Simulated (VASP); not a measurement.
Write the native input for VASP 6.6.1 that does the following.

```yaml
Task: single point
Functional: PBEsol
Potentials_or_basis: VASP PAW PBE potentials, release 64 (Ti_sv, H)
Cutoff: 450 eV
k_mesh: 4 × 4 × 4, shifted
Occupations: gaussian, width 0.1 eV
Spin: no spin polarisation
Dipole_correction: no
Second_try: timeout
Further_INCAR_settings: ALGO = Normal; EDIFF = 1e-06; NBANDS = 124
```

The structure of Ti18H (a cell with a defect) lies in POSCAR:

```
Ti18H
1.0
    4.3506528002     -2.5118505654     -4.5909904469
   -4.3506528002     -2.5118505654     -4.5909904469
    0.0000000000      5.0237011307     -4.5909904469
Ti H
18 1
Direct
    0.1389486656      0.4691855441      0.1358727839
    0.8023737581      0.4683197514      0.4759276374
    0.4748989977      0.1330215673      0.1359132634
    0.4743428130      0.4684590982      0.8031973656
    0.1429839013      0.1371413299      0.4707186313
    0.7879524894      0.7820152195      0.1468372139
    0.8061906129      0.1362635620      0.8029988145
    0.4741432899      0.7965822581      0.4759589840
    0.1418315969      0.8005095314      0.8031144750
    0.2039990465      0.1982461167      0.8506548518
    0.8647101143      0.2045172347      0.1923037012
    0.5328500443      0.8594396540      0.8564252837
    0.5321186260      0.1920020807      0.5248686054
    0.2102432777      0.8584505996      0.1924697140
    0.8652461858      0.5268981108      0.8563426300
    0.8684930675      0.8627741556      0.5223301476
    0.5236130405      0.5177297855      0.1969342006
    0.1979401062      0.5263526607      0.5250653109
   -0.0428673016     -0.0490148848      0.1431913761
```

The input as run:

INCAR

```
SYSTEM = Ti18H
  PREC = Accurate
  ENCUT = 450
  EDIFF = 1E-6
  ISMEAR = 0
  SIGMA = 0.1
  LREAL = .False.
  LASPH = .True.
  NELM = 120
  ALGO = Normal
  ISIF = 2
  LWAVE = .False.
  LCHARG = .True.
  GGA = PS
  LVHAR = .True.
  NBANDS = 124
  GGA_COMPAT = .False.
  KPAR = 8
```

KPOINTS

```
Automatic mesh
0
Gamma
  4 4 4
  0.5 0.5 0.5
```

Potentials or basis: VASP PAW PBE potentials, release 64 (Ti_sv, H).

Launch:

```bash
$ cat potpaw_PBE.64/Ti_sv/POTCAR potpaw_PBE.64/H/POTCAR > POTCAR
$ mpirun -np 8 vasp_std > vasp.out
```

It gave:

The pressure is 0.8 GPa and the largest force is 0.026 eV/Å. The band gap on the k mesh is zero (an odd number of electrons rules out a gap without spin polarisation).

Caveat: the PAW data sets were made with another functional, which shifts forces and pressure a little.

Wall time 5.1 min on 8 MPI ranks on Intel(R) Xeon(R) Platinum 8488C (Sapphire Rapids) (shared host), peak memory 0.75 GiB a rank.
